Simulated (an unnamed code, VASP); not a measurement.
One calculation of SnGe2, two programs

```
CELL_PARAMETERS angstrom
4.00886 0.00000 0.00000
-2.00443 3.47178 0.00000
0.00000 0.00000 5.87292
ATOMIC_POSITIONS crystal
Sn 0.33333 0.66667 0.31113
Ge 0.33333 0.66667 0.82463
Ge 0.00000 0.00000 0.63569
```

Alike in both runs: functional PBE; k mesh 5 × 5 × 4; occupations gaussian, width 0.2 eV; no spin polarisation.

The unnamed code relaxed the structure, and its values are those at the end. VASP's run is a single point on that final structure, the one shown.

```csv
,VASP,unnamed code
version,VASP 6.6.1,unnamed code
potentials or method,"VASP PAW PBE potentials, release 64 (Sn_d, Ge_d)","scalar-relativistic, plane waves, PAW"
plane-wave cutoff (eV),500,420
valence electrons in the cell,42,42
```

|  | VASP | unnamed code | unnamed code less VASP |
| --- | --- | --- | --- |
| gap on the k mesh at the Fermi level (eV) | none | none | - |
| pressure (GPa) | 0.1 | 0.2 | +0.06 |
| rms of the force components (eV/Å) | 0.003 | 0.004 | +0.0008 |

A gap of «none» marks a metal or a gap that the smearing closes.

The k mesh is coarse, so the values compare programs but aren't converged.

Cost of the runs:

|  | unnamed code | VASP |
| --- | --- | --- |
| wall time | 91 s | not given |
| run on | 1 thread | 1 core |
| processor | Intel Xeon at 2.5 GHz (Skylake/Cascade Lake) | Intel Xeon 8259CL |
| launch command | `dft run input.yaml --threads 1 --pin off --max-ram 2560MiB --backend cpu --events-out ev --progress --plain --runs-dir out` | `mpirun -np 1 vasp_std > vasp.out` |

Each time is that of a single run on a host shared with other jobs, which can slow it. The unnamed code's time covers its whole relaxation, of 10 steps. The unnamed code was a development build. These times show the scale of the cost.
